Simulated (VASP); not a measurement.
# ZnCd3O4 (P4/mmm) in VASP: single point with PBE

Aim: the single point of ZnCd3O4 with PBE.

All numbers are computed with VASP 6.6.1; they aren't measurements. Logs are shortened: lines on timing, memory, paths and dates and some standing lists are left out, and cuts for length are marked.

**1. The cell of the first run**

The structure is tetragonal, space group P4/mmm (No. 123). The conventional cell has a = 3.325 Å, b = 3.325 Å, c = 9.269 Å, α = 90.00°, β = 90.00°, γ = 90.00°. Within 2.8 Å of Zn (site symmetry 4/mmm) lie 6 O at 2.15 to 2.35 Å. Within 3.0 Å of Cd (site symmetry 4mm) lie 6 O at 2.24 to 2.40 Å. Cd (site symmetry 4/mmm) has 6 O at 2.35 to 2.49 Å within 3.1 Å. O (site symmetry 4mm) has 1 Zn at 2.15 Å and 5 Cd at 2.35 to 2.49 Å within 2.8 Å. Within 3.1 Å of O (site symmetry 4/mmm) lie 6 Cd at 2.35 to 2.40 Å. O (site symmetry 4/mmm) has 2 Cd at 2.24 Å and 4 Zn at 2.35 Å within 3.0 Å.

**2. Single point, PBE, collinear spin, ferromagnetic start**

Contents of INCAR:

```
SYSTEM = ZnCd3O4
ALGO = Normal
EDIFF = 1E-6
ENCUT = 700
GGA = PE
GGA_COMPAT = .False.
ISIF = 2
ISMEAR = 0
ISPIN = 2
LASPH = .True.
LCHARG = .True.
LELF = .True.
LORBIT = 11
LREAL = .False.
LVHAR = .True.
LWAVE = .False.
MAGMOM = 0 0 0 0 1 1 1 1
NBANDS = 62
NELM = 200
PREC = Accurate
SIGMA = 0.1
```

Contents of KPOINTS:

```
k-points
0
Gamma
  6 6 2
  0 0 0
```

Contents of POSCAR:

```
ZnCd3O4
1.0
    3.3252980000      0.0000000000      0.0000000000
    0.0000000000      3.3252980000      0.0000000000
    0.0000000000      0.0000000000      9.2687760000
Zn Cd O
1 3 4
Direct
    0.0000000000      0.0000000000      0.0000000000
    0.5000000000      0.5000000000      0.2415340000
    0.0000000000      0.0000000000      0.5000000000
    0.5000000000      0.5000000000      0.7584660000
    0.0000000000      0.0000000000      0.2318760000
    0.5000000000      0.5000000000      0.5000000000
    0.0000000000      0.0000000000      0.7681240000
    0.5000000000      0.5000000000      0.0000000000
```

Potentials or basis: VASP PAW PBE potentials, release 64 (Zn, Cd_sv_GW, O).

On the command line:

```
$ cat potpaw_PBE.64/Zn/POTCAR potpaw_PBE.64/Cd_sv_GW/POTCAR potpaw_PBE.64/O/POTCAR > POTCAR
$ mpirun -np 1 vasp_std > vasp.out
```

OUTCAR:

```text
SYSTEM = ZnCd3O4
   EDIFF = 1E-6
   ENCUT = 700
   GGA = PE
   ISIF = 2
   ISMEAR = 0
   ISPIN = 2
   LASPH = .True.
   LORBIT = 11
   LREAL = .False.
   NELM = 200
   PREC = Accurate

 ion  position               nearest neighbor table
   1  0.000  0.000  0.000-   5 2.15   7 2.15   8 2.35   8 2.35   8 2.35   8 2.35
   2  0.500  0.500  0.242-   8 2.24
   3  0.000  0.000  0.500-
   4  0.500  0.500  0.758-   8 2.24
   5  0.000  0.000  0.232-   1 2.15
   6  0.500  0.500  0.500-
   7  0.000  0.000  0.768-   1 2.15
   8  0.500  0.500  0.000-   2 2.24   4 2.24   1 2.35   1 2.35   1 2.35   1 2.35

  LATTYP: Found a simple tetragonal cell.
 ALAT       =     3.3252980000
 C/A-ratio  =     2.7873519907

  Lattice vectors:

 A1 = (   3.3252980000,   0.0000000000,   0.0000000000)
 A2 = (   0.0000000000,   3.3252980000,   0.0000000000)
 A3 = (   0.0000000000,   0.0000000000,   9.2687760000)

Analysis of symmetry for initial positions (statically):
=====================================================================
 Subroutine PRICEL returns:
 Original cell was already a primitive cell.

 Routine SETGRP: Setting up the symmetry group for a
 simple tetragonal supercell.

 Subroutine GETGRP returns: Found 16 space group operations
 (whereof 16 operations were pure point group operations)
 out of a pool of 16 trial point group operations.

The static configuration has the point symmetry D_4h.

Analysis of symmetry for dynamics (positions and initial velocities):
=====================================================================
 Subroutine PRICEL returns:
 Original cell was already a primitive cell.

 Routine SETGRP: Setting up the symmetry group for a
 simple tetragonal supercell.

 Subroutine GETGRP returns: Found 16 space group operations
 (whereof 16 operations were pure point group operations)
 out of a pool of 16 trial point group operations.

The dynamic configuration has the point symmetry D_4h.

Analysis of structural, dynamic, and magnetic symmetry:
=====================================================================
 Subroutine PRICEL returns:
 Original cell was already a primitive cell.

 Routine SETGRP: Setting up the symmetry group for a
 simple tetragonal supercell.

 Subroutine GETGRP returns: Found 16 space group operations
 (whereof 16 operations were pure point group operations)
 out of a pool of 16 trial point group operations.

The overall configuration has the point symmetry D_4h.

 Subroutine INISYM returns: Found 16 space group operations
 (whereof 16 operations are pure point group operations),
 and found     1 'primitive' translations

----------------------------------------------------------------------------------------

                                     Primitive cell

  volume of cell :     102.4905

  direct lattice vectors                    reciprocal lattice vectors
     3.325298000  0.000000000  0.000000000     0.300724928  0.000000000  0.000000000
     0.000000000  3.325298000  0.000000000     0.000000000  0.300724928  0.000000000
     0.000000000  0.000000000  9.268776000     0.000000000  0.000000000  0.107889111

  length of vectors
     3.325298000  3.325298000  9.268776000     0.300724928  0.300724928  0.107889111

  position of ions in fractional coordinates (direct lattice)
     0.000000000  0.000000000  0.000000000
     0.500000000  0.500000000  0.241534000
     0.000000000  0.000000000  0.500000000
     0.500000000  0.500000000  0.758466000
     0.000000000  0.000000000  0.231876000
     0.500000000  0.500000000  0.500000000
     0.000000000  0.000000000  0.768124000
     0.500000000  0.500000000  0.000000000

  ion indices of the primitive-cell ions
   primitive index   ion index
                 1           1
                 2           2
                 3           3
                 4           4
[... 55 lines left out ...]
   total plane-waves  NPLWV =  72000
   dimension x,y,z NGX =    30 NGY =   30 NGZ =   80
   dimension x,y,z NGXF=    60 NGYF=   60 NGZF=  160
   ions per type =               1   3   4
   NGX,Y,Z   is equivalent  to a cutoff of  15.00, 15.00, 14.35 a.u.
   NGXF,Y,Z  is equivalent  to a cutoff of  30.00, 30.00, 28.70 a.u.
 SYSTEM =  ZnCd3O4
   PREC   = accura    normal or accurate (medium, high low for compatibility)
   ISTART =      0    job   : 0-new  1-cont  2-samecut
   ICHARG =      2    charge: 1-file 2-atom 10-const
   ISPIN  =      2    spin polarized calculation?
   LNONCOLLINEAR =      F non collinear calculations
   LSORBIT =      F    spin-orbit coupling
   LASPH  =      T    aspherical Exc in radial PAW
   ENCUT  =  700.0 eV  51.45 Ry    7.17 a.u.   7.17  7.17 20.00*2*pi/ulx,y,z
   NELM   =    200;   NELMIN=  2; NELMDL= -5     # of ELM steps
   EDIFF  = 0.1E-05   stopping-criterion for ELM
   LREAL  =      F    real-space projection
   EDIFFG = 0.1E-04   stopping-criterion for IOM
   NSW    =      0    number of steps for IOM
   IBRION =     -1    ionic relax: 0-MD 1-quasi-New 2-CG
   NFREE  =      0    steps in history (QN), initial steepest desc. (CG)
   ISIF   =      2    stress and relaxation
   ISYM   =      2    0-nonsym 1-usesym 2-fastsym
   POTIM  = 0.5000    time-step for ionic-motion
   TEBEG  =    0.0;   TEEND  =   0.0 temperature during run
   PSTRESS=    0.0 pullay stress
   NELECT =      96.0000    total number of electrons
   NUPDOWN=      -1.0000    fix difference up-down
   EMIN   =  10.00;   EMAX   =-10.00  energy-range for DOS
   EFERMI =   0.00;   METHOD = LEGACY
   ISMEAR =     0;   SIGMA  =   0.10  broadening in eV -4-tet -1-fermi 0-gaus
   EFERMI_NEDOS =   21; number of points for ismear=-14 and -15
   IALGO  =     38    algorithm
   IMIX   =      4    mixing-type and parameters
     AMIX     =   0.40;   BMIX     =  1.00
     AMIX_MAG =   1.60;   BMIX_MAG =  1.00
  volume/ion in A,a.u.               =      12.81        86.45
  Fermi-wavevector in a.u.,A,eV,Ry     =   1.601784  3.026934 34.908649  2.565713
  Thomas-Fermi vector in A             =   2.698708
   LORBIT       =     11    0 simple, 1 ext, 2 COOP (PROOUT), +10 PAW based schemes
   GGA     = PE    functional components
   LHFCALC =     F    Hartree Fock is set to
   AEXX    =    0.0000 exact exchange contribution
   IVDW    =     0    specifies the selected vdW correction
   LEPSILON=     F    determine dielectric tensor
   LRPA    =     F    only Hartree local field effects (RPA)
 spin polarized calculation
 Gauss-broadening in eV      SIGMA  =   0.10
  energy-cutoff  :      700.00
  volume of cell :      102.49
 maximum number of plane-waves:      4340
 NGX is ok and might be reduce to    30

 number of electron      96.0000013 magnetization      -0.0325081

 number of electron      96.0000013 magnetization       0.0002701

 Free energy of the ion-electron system (eV)
  ---------------------------------------------------
  ext. energy  EPLUGINS =         0.00000000
  ---------------------------------------------------
  free energy    TOTEN  =       -31.79690646 eV

  energy without entropy =      -31.79409467  energy(sigma->0) =      -31.79550056

 E-fermi :   4.2512     XC(G=0): -11.6999

 val. band max:        4.2226519065   @ k =   0.5000   0.0000   0.0000
 cond. band min:       5.1458248077   @ k =   0.1667   0.0000   0.0000
 fundamental gap:      0.9231729013
 Fermi energy:         4.2512440797

 spin component 1

 k-point     1 :       0.0000    0.0000    0.0000
  band No.  band energies     occupation
      1     -96.8538      1.00000
      2     -96.2823      1.00000
      3     -96.2823      1.00000
      4     -57.9583      1.00000
      5     -57.9223      1.00000
      6     -57.9223      1.00000
[... 1249 lines left out ...]
     59      14.3681      0.00000
     60      14.3681      0.00000
 Fermi energy:         4.2512440797

 spin component 2

 k-point     1 :       0.0000    0.0000    0.0000
  band No.  band energies     occupation
      1     -96.8538      1.00000
      2     -96.2823      1.00000
      3     -96.2823      1.00000
      4     -57.9582      1.00000
      5     -57.9223      1.00000
      6     -57.9223      1.00000
[... 1249 lines left out ...]
     59      14.3683      0.00000
     60      14.3683      0.00000
 [bands above 60 left out]

------------------------ aborting loop because EDIFF is reached ----------------------------------------

  FORCE on cell =-STRESS in cart. coord.  units (eV):
  Direction    XX          YY          ZZ          XY          YZ          ZX
  --------------------------------------------------------------------------------------
  -------------------------------------------------------------------------------------
  Total       -0.0183476     -0.0183476     -0.0120714      0.0000000      0.0000000      0.0000000
  in kB       -0.2868175     -0.2868175     -0.1887061      0.0000000      0.0000000      0.0000000
  external PRESSURE =      -0.2541137 kB  Pullay stress =       0.0000000 kB

 VOLUME and BASIS-vectors are now :
 -----------------------------------------------------------------------------
  energy-cutoff  :      700.00
  volume of cell :      102.49
      direct lattice vectors                 reciprocal lattice vectors
     3.325298000  0.000000000  0.000000000     0.300724928  0.000000000  0.000000000
     0.000000000  3.325298000  0.000000000     0.000000000  0.300724928  0.000000000
     0.000000000  0.000000000  9.268776000     0.000000000  0.000000000  0.107889111

 POSITION                                       TOTAL-FORCE (eV/Angst)
 -----------------------------------------------------------------------------------
      0.00000      0.00000      0.00000         0.000000      0.000000      0.000000
      1.66265      1.66265      2.23872         0.000000     -0.000000      0.009849
      0.00000      0.00000      4.63439         0.000000      0.000000      0.000000
      1.66265      1.66265      7.03005        -0.000000      0.000000     -0.009849
      0.00000      0.00000      2.14921         0.000000      0.000000      0.022845
      1.66265      1.66265      4.63439         0.000000      0.000000      0.000000
      0.00000      0.00000      7.11957         0.000000      0.000000     -0.022845
      1.66265      1.66265      0.00000         0.000000      0.000000      0.000000
 -----------------------------------------------------------------------------------
    total drift:                                0.000000      0.000000      0.000000

  FREE ENERGIE OF THE ION-ELECTRON SYSTEM (eV)
  ---------------------------------------------------
  free  energy   TOTEN  =       -31.7969064631 eV

  energy  without entropy=      -31.7940946650  energy(sigma->0) =      -31.79550056

 total charge

# of ion       s       p       d       f       tot
--------------------------------------------------
    1        0.392   0.296   9.854   0.000  10.542
    2        2.205   6.162   9.261   0.014  17.642
    3        2.205   6.143   9.257   0.012  17.616
    4        2.205   6.162   9.261   0.014  17.642
    5        1.568   3.358   0.000   0.000   4.926
    6        1.571   3.346   0.000   0.000   4.917
    7        1.568   3.358   0.000   0.000   4.926
    8        1.566   3.351   0.000   0.000   4.917
--------------------------------------------------
tot         13.281  32.176  37.632   0.040  83.129

 magnetization (x)

# of ion       s       p       d       f       tot
--------------------------------------------------
    1        0.000   0.000  -0.000   0.000   0.000
    2        0.000  -0.000  -0.000   0.000  -0.000
    3        0.000   0.000  -0.000   0.000  -0.000
    4        0.000  -0.000  -0.000   0.000  -0.000
    5       -0.000  -0.000   0.000   0.000  -0.000
    6        0.000  -0.000   0.000   0.000  -0.000
    7       -0.000  -0.000   0.000   0.000  -0.000
    8       -0.000  -0.000   0.000   0.000  -0.000
--------------------------------------------------
tot          0.000  -0.000  -0.000   0.000  -0.000
```

It took 6.4 min on 1 thread of Intel Xeon Platinum 8488C (Sapphire Rapids), shared host; peak memory 0.51 GiB.

What came out:

* Free energy: -31.7969 eV
* Pressure: 0.0 GPa
* Largest force: 0.023 eV/Å
* Band gap on the k mesh: zero (filled and empty bands overlap)
* Net moment: 0.00 μB per cell
* Valence electrons inside the program's atomic spheres: Zn 10.54; Cd 17.64, 17.62 (each value once); O 4.93, 4.92 (each value once)

Forces on the atoms (eV/Å):
```
Zn   0.000  0.000  0.000
Cd   0.000  0.000  0.010
Cd   0.000  0.000  0.000
Cd   0.000  0.000 -0.010
O    0.000  0.000  0.023
O    0.000  0.000  0.000
O    0.000  0.000 -0.023
O    0.000  0.000  0.000
```

Levels at points of the mesh, in eV from the Fermi level:
Spin up:
| k point | band 45 | band 46 | band 47 | band 48 | band 49 | band 50 | band 51 | band 52 |
| --- | --- | --- | --- | --- | --- | --- | --- | --- |
| (0.00, 0.00, 0.00) | -1.81 | -1.61 | -1.21 | -1.21 | -0.66 | 3.05 | 3.58 | 3.77 |
| (0.50, 0.00, 0.00) | -0.44 | -0.29 | -0.18 | -0.03 | 3.94 | 4.28 | 4.78 | 5.33 |
| (0.50, 0.50, 0.00) | -2.37 | -2.21 | -2.21 | -1.90 | 3.02 | 3.90 | 5.30 | 6.07 |
| (0.00, 0.00, 0.50) | -1.71 | -1.71 | -1.20 | -1.20 | 0.94 | 1.45 | 3.92 | 4.10 |
| (0.50, 0.00, 0.50) | -0.61 | -0.49 | -0.26 | -0.21 | 4.16 | 4.60 | 4.64 | 5.24 |
| (0.50, 0.50, 0.50) | -2.43 | -2.23 | -2.23 | -1.98 | 3.77 | 4.24 | 4.77 | 4.86 |
Spin down:
| k point | band 46 | band 47 | band 48 | band 49 | band 50 | band 51 |
| --- | --- | --- | --- | --- | --- | --- |
| (0.00, 0.00, 0.00) | -1.61 | -1.21 | -1.21 | -0.66 | 3.05 | 3.58 |
| (0.50, 0.00, 0.00) | -0.29 | -0.18 | -0.03 | 3.94 | 4.28 | 4.78 |
| (0.50, 0.50, 0.00) | -2.21 | -2.21 | -1.90 | 3.02 | 3.90 | 5.30 |
| (0.00, 0.00, 0.50) | -1.71 | -1.20 | -1.20 | 0.94 | 1.45 | 3.92 |
| (0.50, 0.00, 0.50) | -0.49 | -0.26 | -0.21 | 4.16 | 4.60 | 4.64 |
| (0.50, 0.50, 0.50) | -2.23 | -2.23 | -1.98 | 3.77 | 4.24 | 4.77 |

Caveat: semilocal functionals underestimate gaps, and a narrow one can read as zero.

The gap in the log of VASP goes by the Fermi energy; the results here count the filled bands.